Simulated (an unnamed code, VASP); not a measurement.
# One calculation of TiAlF, two programs

```
Ti Al F
1.0
     3.29070    0.00000    0.00000
     0.00000    3.29070    0.00000
     0.00000    0.00000    4.21592
Ti Al F
1 1 1
Direct
  0.50000 0.50000 0.50000
  0.00000 0.00000 0.00000
  0.50000 0.50000 0.00000
```

Alike in both runs: functional PBE; k mesh 14 × 14 × 12; occupations gaussian, width 0.1 eV; no spin polarisation.

The unnamed code relaxed the structure, and its values are those at the end. VASP's run is a single point on that final structure, the one shown.

|  | VASP | unnamed code |
| --- | --- | --- |
| version | VASP 6.6.1 | unnamed code |
| potentials or method | VASP PAW PBE potentials, release 64 (Ti_sv, Al, F) | scalar-relativistic, plane waves, PAW |
| plane-wave cutoff (eV) | 520 | 420 |
| valence electrons in the cell | 22 | 22 |

|  | VASP | unnamed code | unnamed code less VASP |
| --- | --- | --- | --- |
| gap on the k mesh at the Fermi level (eV) | none | none | - |
| pressure (GPa) | 0.0 | 0.0 | +0.02 |

A gap of «none» marks a metal or a gap that the smearing closes.

Cost of the runs:

|  | unnamed code | VASP |
| --- | --- | --- |
| wall time | 125 s | not given |
| run on | 1 thread | 1 core |
| processor | Intel Xeon at 2.5 GHz (Skylake/Cascade Lake) | Intel Xeon 8259CL |
| launch command | `dft run input.yaml --threads 1 --pin off --max-ram 2560MiB --backend cpu --events-out ev --progress --plain --runs-dir out` | `mpirun -np 1 vasp_std > vasp.out` |

Each run was timed once on a host shared with other jobs, which can slow it. The unnamed code's time covers its whole relaxation, of 6 steps. The unnamed code was a development build.
